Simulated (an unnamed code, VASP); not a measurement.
**CaF2: VASP beside the unnamed code**

```
CELL_PARAMETERS angstrom
3.74957 0.00000 0.00000
0.00000 3.74957 0.00000
0.00000 0.00000 3.02289
ATOMIC_POSITIONS crystal
Ca 0.00000 0.00000 0.50000
F 0.00000 0.50000 0.00000
F 0.50000 0.00000 0.00000
```

Alike in both runs: task single point; functional PBE; k mesh 2 × 2 × 2; occupations gaussian, width 0.1 eV; no spin polarisation.

```csv
,VASP,unnamed code
version,VASP 6.6.1,unnamed code
potentials or method,"VASP PAW PBE potentials, release 64 (Ca_sv, F), cutoff 600 eV","scalar-relativistic, plane waves, PAW"
valence electrons in the cell,24,24
```

```csv
,VASP,unnamed code,unnamed code less VASP
gap on the k mesh at the Fermi level (eV),5.07,5.08,+0.009
least direct gap on the mesh (eV),5.67,5.68,+0.009
pressure (GPa),0.8,0.7,-0.12
"traceless stress, the component that is largest in VASP (GPa)",1.55,1.42,-0.135
```

The functional is the same, so the differences come from potentials, cutoffs and numerics.

The k mesh is coarse, so the values compare programs but aren't converged.

How long it took:

- unnamed code: 1 s of wall time on 1 thread (processor not recorded), started by `dft run input.yaml --threads 1 --pin off --max-ram 1331MiB --backend cpu --events-out ev --progress --plain --runs-dir out`.

Each time is that of a single run on a shared host, so it is rough. A run may also have computed things that aren't shown. The unnamed code was a development build. These times show the scale of the cost.
